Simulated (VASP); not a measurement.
# Si (a cell with a defect) in VASP: a series of runs

The runs below take Si (a cell with a defect) through relaxation of the atoms, with PBE.

All numbers are computed with VASP 6.6.1; they aren't measurements. Logs are shortened: lines on timing, memory, paths and dates and some standing lists are left out, and cuts for length are marked.

**1. The cell of the first run**

The cell holds a defect, 53 atoms: a = 11.604 Å, b = 11.604 Å, c = 11.604 Å, α = 60.00°, β = 60.00°, γ = 60.00°.

**2. Relaxation of the atoms, PBE (atoms taken out)**

Contents of INCAR:

```
SYSTEM = Si
PREC = Accurate
ENCUT = 520
EDIFF = 1E-6
ISMEAR = 0
SIGMA = 0.02
LREAL = Auto
LASPH = .True.
NELM = 100
ALGO = Normal
ISIF = 2
LWAVE = .False.
LCHARG = .False.
GGA = PE
IBRION = 2
NSW = 80
EDIFFG = -0.02
NELECT = 210.0
LUSENCCL = .False.
```

Contents of KPOINTS:

```
regular mesh
0
Gamma
  2 2 2
  0 0 0
```

Contents of POSCAR:

```
Si
1.0
    8.2051406440      0.0000000000      8.2051406440
    8.2051406440      8.2051406440      0.0000000000
    0.0000000000      8.2051406440      8.2051406440
Si
53
Direct
    0.2500000000      0.2500000000      0.2500000000
    0.2500000000      0.5833333333      0.2500000000
    0.2500000000      0.9166666667      0.2500000000
    0.5833333333      0.2500000000      0.2500000000
    0.5833333333      0.5833333333      0.2500000000
    0.5833333333      0.9166666667      0.2500000000
    0.9166666667      0.2500000000      0.2500000000
    0.9166666667      0.5833333333      0.2500000000
    0.9166666667      0.9166666667      0.2500000000
    0.2500000000      0.2500000000      0.5833333333
    0.2500000000      0.5833333333      0.5833333333
    0.2500000000      0.9166666667      0.5833333333
    0.5833333333      0.2500000000      0.5833333333
    0.5833333333      0.5833333333      0.5833333333
    0.5833333333      0.9166666667      0.5833333333
    0.9166666667      0.2500000000      0.5833333333
    0.9166666667      0.5833333333      0.5833333333
    0.9166666667      0.9166666667      0.5833333333
    0.2500000000      0.2500000000      0.9166666667
    0.2500000000      0.5833333333      0.9166666667
    0.2500000000      0.9166666667      0.9166666667
    0.5833333333      0.2500000000      0.9166666667
    0.5833333333      0.5833333333      0.9166666667
    0.5833333333      0.9166666667      0.9166666667
    0.9166666667      0.2500000000      0.9166666667
    0.9166666667      0.5833333333      0.9166666667
    0.9166666667      0.9166666667      0.9166666667
    0.1666666667      0.5000000000      0.1666666667
    0.1666666667      0.8333333333      0.1666666667
    0.5000000000      0.1666666667      0.1666666667
    0.5000000000      0.5000000000      0.1666666667
    0.5000000000      0.8333333333      0.1666666667
    0.8333333333      0.1666666667      0.1666666667
    0.8333333333      0.5000000000      0.1666666667
    0.8333333333      0.8333333333      0.1666666667
    0.1666666667      0.1666666667      0.5000000000
    0.1666666667      0.5000000000      0.5000000000
    0.1666666667      0.8333333333      0.5000000000
    0.5000000000      0.1666666667      0.5000000000
    0.5000000000      0.5000000000      0.5000000000
    0.5000000000      0.8333333333      0.5000000000
    0.8333333333      0.1666666667      0.5000000000
    0.8333333333      0.5000000000      0.5000000000
    0.8333333333      0.8333333333      0.5000000000
    0.1666666667      0.1666666667      0.8333333333
    0.1666666667      0.5000000000      0.8333333333
    0.1666666667      0.8333333333      0.8333333333
    0.5000000000      0.1666666667      0.8333333333
    0.5000000000      0.5000000000      0.8333333333
    0.5000000000      0.8333333333      0.8333333333
    0.8333333333      0.1666666667      0.8333333333
    0.8333333333      0.5000000000      0.8333333333
    0.8333333333      0.8333333333      0.8333333333
```

Potentials or basis: VASP PAW PBE potentials, release 64 (Si).

Run with:

```bash
$ cat potpaw_PBE.64/Si/POTCAR > POTCAR
$ mpirun -np 1 vasp_std > vasp.out
```

OUTCAR:

```text
SYSTEM = Si
   PREC = Accurate
   ENCUT = 520
   EDIFF = 1E-6
   ISMEAR = 0
   LREAL = Auto
   LASPH = .True.
   NELM = 100
   ISIF = 2
   GGA = PE
   IBRION = 2
   NSW = 80
   EDIFFG = -0.02
   NELECT = 210.0

 ion  position               nearest neighbor table
   1  0.250  0.250  0.250-  28 2.37  30 2.37  36 2.37
   2  0.250  0.583  0.250-  28 2.37  29 2.37  31 2.37  37 2.37
   3  0.250  0.917  0.250-  29 2.37  32 2.37  38 2.37
   4  0.583  0.250  0.250-  30 2.37  31 2.37  33 2.37  39 2.37
   5  0.583  0.583  0.250-  31 2.37  32 2.37  34 2.37  40 2.37
   6  0.583  0.917  0.250-  30 2.37  32 2.37  35 2.37  41 2.37
   7  0.917  0.250  0.250-  33 2.37  34 2.37  42 2.37
   8  0.917  0.583  0.250-  28 2.37  34 2.37  35 2.37  43 2.37
   9  0.917  0.917  0.250-  29 2.37  33 2.37  44 2.37  35 2.37
  10  0.250  0.250  0.583-  36 2.37  37 2.37  39 2.37  45 2.37
  11  0.250  0.583  0.583-  37 2.37  38 2.37  40 2.37  46 2.37
  12  0.250  0.917  0.583-  36 2.37  38 2.37  41 2.37  47 2.37
  13  0.583  0.250  0.583-  39 2.37  40 2.37  42 2.37  48 2.37
  14  0.583  0.583  0.583-  40 2.37  41 2.37  43 2.37  49 2.37
  15  0.583  0.917  0.583-  39 2.37  41 2.37  44 2.37  50 2.37
  16  0.917  0.250  0.583-  36 2.37  42 2.37  43 2.37  51 2.37
  17  0.917  0.583  0.583-  37 2.37  43 2.37  44 2.37  52 2.37
[... 34 lines left out ...]
  52  0.833  0.500  0.833-  17 2.37  23 2.37  25 2.37  26 2.37
  53  0.833  0.833  0.833-  18 2.37  24 2.37  26 2.37  27 2.37

  LATTYP: Found a face centered cubic cell.
 ALAT       =    16.4102812880

  Lattice vectors:

 A1 = (   8.2051406440,   0.0000000000,   8.2051406440)
 A2 = (   8.2051406440,   8.2051406440,   0.0000000000)
 A3 = (   0.0000000000,   8.2051406440,   8.2051406440)

Analysis of symmetry for initial positions (statically):
=====================================================================
 Subroutine PRICEL returns:
 Original cell was already a primitive cell.

 Routine SETGRP: Setting up the symmetry group for a
 face centered cubic supercell.

 Subroutine GETGRP returns: Found 24 space group operations
 (whereof  6 operations were pure point group operations)
 out of a pool of 48 trial point group operations.

The static configuration has the point symmetry C_3v.
 The point group associated with its full space group is T_d .

Analysis of symmetry for dynamics (positions and initial velocities):
=====================================================================
[... 212 lines left out ...]
  volume/ion in A,a.u.               =      20.85       140.67
  Fermi-wavevector in a.u.,A,eV,Ry     =   0.941279  1.778760 12.054857  0.886007
  Thomas-Fermi vector in A             =   2.068775
   LORBIT       =      0    0 simple, 1 ext, 2 COOP (PROOUT), +10 PAW based schemes
   GGA     = PE    functional components
   LHFCALC =     F    Hartree Fock is set to
   AEXX    =    0.0000 exact exchange contribution
   IVDW    =     0    specifies the selected vdW correction
   LEPSILON=     F    determine dielectric tensor
   LRPA    =     F    only Hartree local field effects (RPA)
 conjugate gradient relaxation of ions
 non-spin polarized calculation
 Gauss-broadening in eV      SIGMA  =   0.02
  energy-cutoff  :      520.00
  volume of cell :     1104.81
 maximum number of plane-waves:     29794
 NGX is ok and might be reduce to    90

--------------------------------------- Ionic step        1  -------------------------------------------

 number of electron     210.0000022 magnetization

 Free energy of the ion-electron system (eV)
  ---------------------------------------------------
  ext. energy  EPLUGINS =         0.00000000
  ---------------------------------------------------
  free energy    TOTEN  =      -294.15883447 eV

  energy without entropy =     -294.14556027  energy(sigma->0) =     -294.15219737

------------------------ aborting loop because EDIFF is reached ----------------------------------------

  FORCE on cell =-STRESS in cart. coord.  units (eV):
  Direction    XX          YY          ZZ          XY          YZ          ZX
  --------------------------------------------------------------------------------------
  -------------------------------------------------------------------------------------
  Total      -22.0791333    -22.0791333    -22.0791333     -0.0000000      0.0000000     -0.0000000
  in kB      -32.0187608    -32.0187608    -32.0187608     -0.0000000      0.0000000     -0.0000000
  external PRESSURE =     -32.0187608 kB  Pullay stress =       0.0000000 kB
[... 242 lines left out ...]
  FREE ENERGIE OF THE ION-ELECTRON SYSTEM (eV)
  ---------------------------------------------------
  free  energy   TOTEN  =      -294.2191137617 eV

  energy  without entropy=     -294.2120503466  energy(sigma->0) =     -294.21558205

[... ionic steps 4 to 9 ...]

--------------------------------------- Ionic step       10  -------------------------------------------

 number of electron     210.0000012 magnetization

------------------------ aborting loop because EDIFF is reached ----------------------------------------
[... 169 lines left out ...]
--------------------------------------- Ionic step       12  -------------------------------------------

 number of electron     210.0000012 magnetization

 Free energy of the ion-electron system (eV)
  ---------------------------------------------------
  ext. energy  EPLUGINS =         0.00000000
  ---------------------------------------------------
  free energy    TOTEN  =      -294.24644323 eV

  energy without entropy =     -294.24644323  energy(sigma->0) =     -294.24644323

 E-fermi :   5.0611     XC(G=0):  -9.2137

 val. band max:        4.9787635061   @ k =   0.5000   0.0000   0.0000
 cond. band min:       5.1418690036   @ k =   0.5000   0.0000   0.0000
 fundamental gap:      0.1631054975
 Fermi energy:         5.0611406511

 k-point     1 :       0.0000    0.0000    0.0000
  band No.  band energies     occupation
      1      -6.3327      2.00000
      2      -5.0379      2.00000
      3      -5.0347      2.00000
      4      -5.0347      2.00000
      5      -5.0347      2.00000
      6      -5.0168      2.00000
[... 349 lines left out ...]
    116       7.5070      0.00000
    117       7.5143      0.00000
 [bands above 117 left out]

------------------------ aborting loop because EDIFF is reached ----------------------------------------

  FORCE on cell =-STRESS in cart. coord.  units (eV):
  Direction    XX          YY          ZZ          XY          YZ          ZX
  --------------------------------------------------------------------------------------
  -------------------------------------------------------------------------------------
  Total      -20.3814735    -20.3814735    -20.3814735      0.0000000      0.0000000      0.0000000
  in kB      -29.5568451    -29.5568451    -29.5568451      0.0000000      0.0000000      0.0000000
  external PRESSURE =     -29.5568451 kB  Pullay stress =       0.0000000 kB
[... 68 lines left out ...]
  FREE ENERGIE OF THE ION-ELECTRON SYSTEM (eV)
  ---------------------------------------------------
  free  energy   TOTEN  =      -294.2464432295 eV

  energy  without entropy=     -294.2464432285  energy(sigma->0) =     -294.24644323

 reached required accuracy - stopping structural energy minimisation
```

Wall time 11 min (1 × NVIDIA H100 80GB with 1 thread of Intel Xeon Platinum 8481C at 2.70GHz (Sapphire Rapids), shared host); peak memory 1.9 GiB.

Results:

| Quantity | Value |
| --- | --- |
| Free energy | -294.2464 eV |
| Energy gained by relaxing | 1.7 meV/atom |
| Ionic steps | 12 |
| Largest force after relaxing | 0.017 eV/Å |

Forces in eV/Å, atoms in the order of the input:
```
Si   0.000  0.000  0.000
Si   0.000  0.000 -0.009
Si   0.000  0.000  0.000
Si   0.000 -0.009  0.000
Si   0.009  0.000  0.000
Si   0.007 -0.007 -0.002
Si   0.000  0.000  0.000
Si   0.007 -0.002 -0.007
Si   0.002 -0.007 -0.007
Si  -0.009  0.000  0.000
Si   0.000  0.009  0.000
Si  -0.007  0.007 -0.002
Si   0.000  0.000  0.009
Si   0.001  0.001  0.001
Si  -0.001 -0.001  0.001
Si  -0.007 -0.002  0.007
Si  -0.001  0.001 -0.001
Si   0.002  0.007  0.007
Si   0.000  0.000  0.000
Si  -0.002  0.007 -0.007
Si  -0.007  0.002 -0.007
Si  -0.002 -0.007  0.007
Si   0.001 -0.001 -0.001
Si   0.007  0.002  0.007
Si  -0.007 -0.007  0.002
Si   0.007  0.007  0.002
Si   0.000  0.000  0.000
Si  -0.003 -0.003  0.009
Si   0.003  0.003  0.009
Si  -0.003  0.009 -0.003
Si   0.010 -0.010 -0.010
Si  -0.009  0.003 -0.003
Si   0.003  0.009  0.003
Si  -0.009 -0.003  0.003
Si  -0.008  0.008  0.008
Si   0.009 -0.003 -0.003
Si  -0.010  0.010 -0.010
Si   0.003 -0.009 -0.003
Si  -0.010 -0.010  0.010
Si   0.010  0.010  0.010
Si   0.000  0.000  0.006
Si   0.003 -0.003 -0.009
Si   0.000  0.006  0.000
Si  -0.006  0.000  0.000
Si   0.009  0.003  0.003
Si  -0.003 -0.009  0.003
Si   0.008 -0.008  0.008
Si  -0.003  0.003 -0.009
Si   0.006  0.000  0.000
Si   0.000 -0.006  0.000
Si   0.008  0.008 -0.008
Si   0.000  0.000 -0.006
Si  -0.008 -0.008 -0.008
```

The path:
```
step  energy change (eV)  largest force (eV/Å)  pressure (GPa)
   1              0.0000                0.3279           -3.20
   2             -0.0565                0.0990           -3.21
   3             -0.0603                0.0957           -3.19
   4             -0.0662                0.1024           -3.18
   5             -0.0700                0.1032           -3.15
   6             -0.0746                0.0955           -3.12
   7             -0.0783                0.0757           -3.08
   8             -0.0785                0.0682           -3.07
   9             -0.0827                0.0543           -3.04
  10             -0.0862                0.0449           -3.00
  11             -0.0863                0.0500           -2.98
  12             -0.0876                0.0169           -2.96
```

Final structure:
```yaml
crystal:
  lattice:
    - [8.20514, 0.00000, 8.20514]
    - [8.20514, 8.20514, 0.00000]
    - [0.00000, 8.20514, 8.20514]
  atoms:
    - { symbol: Si, position: [0.25277, 0.25277, 0.25277] }
    - { symbol: Si, position: [0.25094, 0.58240, 0.25094] }
    - { symbol: Si, position: [0.25277, 0.90837, 0.25277] }
    - { symbol: Si, position: [0.58240, 0.25094, 0.25094] }
    - { symbol: Si, position: [0.58240, 0.58240, 0.25094] }
    - { symbol: Si, position: [0.58395, 0.91602, 0.25067] }
    - { symbol: Si, position: [0.90837, 0.25277, 0.25277] }
    - { symbol: Si, position: [0.91602, 0.58395, 0.25067] }
    - { symbol: Si, position: [0.91602, 0.91602, 0.25067] }
    - { symbol: Si, position: [0.25094, 0.25094, 0.58240] }
    - { symbol: Si, position: [0.25094, 0.58240, 0.58240] }
    - { symbol: Si, position: [0.25067, 0.91602, 0.58395] }
    - { symbol: Si, position: [0.58240, 0.25094, 0.58240] }
    - { symbol: Si, position: [0.58345, 0.58345, 0.58345] }
    - { symbol: Si, position: [0.58345, 0.91632, 0.58345] }
    - { symbol: Si, position: [0.91602, 0.25067, 0.58395] }
    - { symbol: Si, position: [0.91632, 0.58345, 0.58345] }
    - { symbol: Si, position: [0.91602, 0.91602, 0.58395] }
    - { symbol: Si, position: [0.25277, 0.25277, 0.90837] }
    - { symbol: Si, position: [0.25067, 0.58395, 0.91602] }
    - { symbol: Si, position: [0.25067, 0.91602, 0.91602] }
    - { symbol: Si, position: [0.58395, 0.25067, 0.91602] }
    - { symbol: Si, position: [0.58345, 0.58345, 0.91632] }
    - { symbol: Si, position: [0.58395, 0.91602, 0.91602] }
    - { symbol: Si, position: [0.91602, 0.25067, 0.91602] }
    - { symbol: Si, position: [0.91602, 0.58395, 0.91602] }
    - { symbol: Si, position: [0.91667, 0.91667, 0.91667] }
    - { symbol: Si, position: [0.16528, 0.50085, 0.16528] }
    - { symbol: Si, position: [0.16528, 0.83526, 0.16528] }
    - { symbol: Si, position: [0.50085, 0.16528, 0.16528] }
    - { symbol: Si, position: [0.50018, 0.50018, 0.16612] }
    - { symbol: Si, position: [0.50085, 0.83526, 0.16528] }
    - { symbol: Si, position: [0.83526, 0.16528, 0.16528] }
    - { symbol: Si, position: [0.83526, 0.50085, 0.16528] }
    - { symbol: Si, position: [0.83343, 0.83343, 0.16636] }
    - { symbol: Si, position: [0.16528, 0.16528, 0.50085] }
    - { symbol: Si, position: [0.16612, 0.50018, 0.50018] }
    - { symbol: Si, position: [0.16528, 0.83526, 0.50085] }
    - { symbol: Si, position: [0.50018, 0.16612, 0.50018] }
    - { symbol: Si, position: [0.50018, 0.50018, 0.50018] }
    - { symbol: Si, position: [0.50019, 0.83314, 0.50019] }
    - { symbol: Si, position: [0.83526, 0.16528, 0.50085] }
    - { symbol: Si, position: [0.83314, 0.50019, 0.50019] }
    - { symbol: Si, position: [0.83314, 0.83314, 0.50019] }
    - { symbol: Si, position: [0.16528, 0.16528, 0.83526] }
    - { symbol: Si, position: [0.16528, 0.50085, 0.83526] }
    - { symbol: Si, position: [0.16636, 0.83343, 0.83343] }
    - { symbol: Si, position: [0.50085, 0.16528, 0.83526] }
    - { symbol: Si, position: [0.50019, 0.50019, 0.83314] }
    - { symbol: Si, position: [0.50019, 0.83314, 0.83314] }
    - { symbol: Si, position: [0.83343, 0.16636, 0.83343] }
    - { symbol: Si, position: [0.83314, 0.50019, 0.83314] }
    - { symbol: Si, position: [0.83343, 0.83343, 0.83343] }
```

Caveat: the cell carries a net charge on a neutralising background, which shifts energy and pressure; the cell differs from its parent crystal (atoms taken out); the cell is charged against a uniform background, so pressure and absolute levels hang on convention.

(Continued in part 2 of 2.)
